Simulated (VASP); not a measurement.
Write the native input for VASP 6.6.1 that does the following.

| Quantity | Value |
| --- | --- |
| Task | single point |
| Functional | PBE |
| Potentials or basis | VASP PAW PBE potentials, release 64 (Ta_pv, Si) |
| Cutoff | 520 eV |
| k mesh | 9 × 9 × 6 |
| Occupations | gaussian, width 0.1 eV |
| Spin | no spin polarisation |
| Dipole correction | no |
| Further INCAR settings | ALGO = Normal; EDIFF = 1e-06; NBANDS = 38 |

The structure of TaSi2 lies in POSCAR:

```
TaSi2
1.0
    4.7183779222      0.0000000000      0.0000000000
   -2.3591889611      4.0862351453      0.0000000000
    0.0000000000      0.0000000000      6.5149085211
Ta Si
3 6
Direct
    0.5000000000      0.0000000000      0.0000000000
    0.5000000000      0.5000000000      0.6666666667
    0.0000000000      0.5000000000      0.3333333333
    0.1590491752      0.3180983505      0.0000000000
    0.8409508248      0.1590491752      0.6666666667
    0.6819016495      0.8409508248      0.3333333333
    0.8409508248      0.6819016495      0.0000000000
    0.1590491752      0.8409508248      0.6666666667
    0.3180983505      0.1590491752      0.3333333333
```

The input as run:

INCAR

```
SYSTEM = TaSi2
PREC = Accurate
ENCUT = 520
EDIFF = 1E-6
ISMEAR = 0
SIGMA = 0.1
LREAL = .False.
LASPH = .True.
NELM = 60
ALGO = Normal
ISIF = 2
LWAVE = .False.
LCHARG = .False.
GGA = PE
NBANDS = 38
```

KPOINTS

```
regular mesh
0
Gamma
  9 9 6
  0 0 0
```

Potentials or basis: VASP PAW PBE potentials, release 64 (Ta_pv, Si).

Launch:

```sh
$ cat potpaw_PBE.64/Ta_pv/POTCAR potpaw_PBE.64/Si/POTCAR > POTCAR
$ mpirun -np 1 vasp_std > vasp.out
```

Results of the run:

| Quantity | Value |
| --- | --- |
| Pressure | 10.1 GPa |
| Largest force | 0.004 eV/Å |
| Band gap on the k mesh | zero (an odd number of electrons rules out a gap without spin polarisation) |

Caveat: the cell stands under pressure; spin-orbit coupling is left out, which moves the levels of the heavy elements; an odd number of electrons without spin polarisation forces a metal; a magnetic or distorted state may lie lower.

It took 93 s on 1 thread of Intel(R) Xeon(R) 6975P-C (Granite Rapids) (shared host), peak memory 0.34 GiB.
